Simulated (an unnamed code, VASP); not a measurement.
## One calculation of GaN, two programs

```
Ga N
1.0
     0.00000    2.27424    2.27424
     2.27424    0.00000    2.27424
     2.27424    2.27424    0.00000
Ga N
1 1
Cartesian
  0.0000 0.0000 0.0000
  1.1371 1.1371 1.1371
```

Alike in both runs: task single point; functional PBE; k mesh 10 × 10 × 10; occupations gaussian, width 0.02 eV; no spin polarisation.

```csv
,VASP,unnamed code
version,VASP 6.6.1,unnamed code
potentials or method,"VASP PAW PBE potentials, release 64 (Ga_d, N)","scalar-relativistic, plane waves, PAW"
plane-wave cutoff (eV),600,420
valence electrons in the cell,18,18
```

VASP gave:

| Item | Value |
| --- | --- |
| gap on the k mesh at the Fermi level (eV) | 1.55 |
| least direct gap on the mesh (eV) | 1.55 |
| pressure (GPa) | 0.0 |

**Question.** Estimate the unnamed code's values.

**Answer.** gap on the k mesh at the Fermi level (eV): 1.54; least direct gap on the mesh (eV): 1.54; pressure (GPa): 0.0.

Cost of the runs:

|  | VASP | unnamed code |
| --- | --- | --- |
| wall time | not given | 0.5 s |
| run on | 1 core | 4 threads |
| processor | AMD EPYC 7R43 (Zen 3) | Intel Xeon 6975P-C (Granite Rapids) |
| launch command | `mpirun -np 1 vasp_std > vasp.out` | `dft run input.yaml --threads 4 --pin off --max-ram 10240MiB --backend cpu --events-out ev --progress --plain --runs-dir out` |

Each time is that of a single run on a shared host, so it is rough. A time includes anything else that the run computed. The unnamed code was a development build. These times show the scale of the cost.
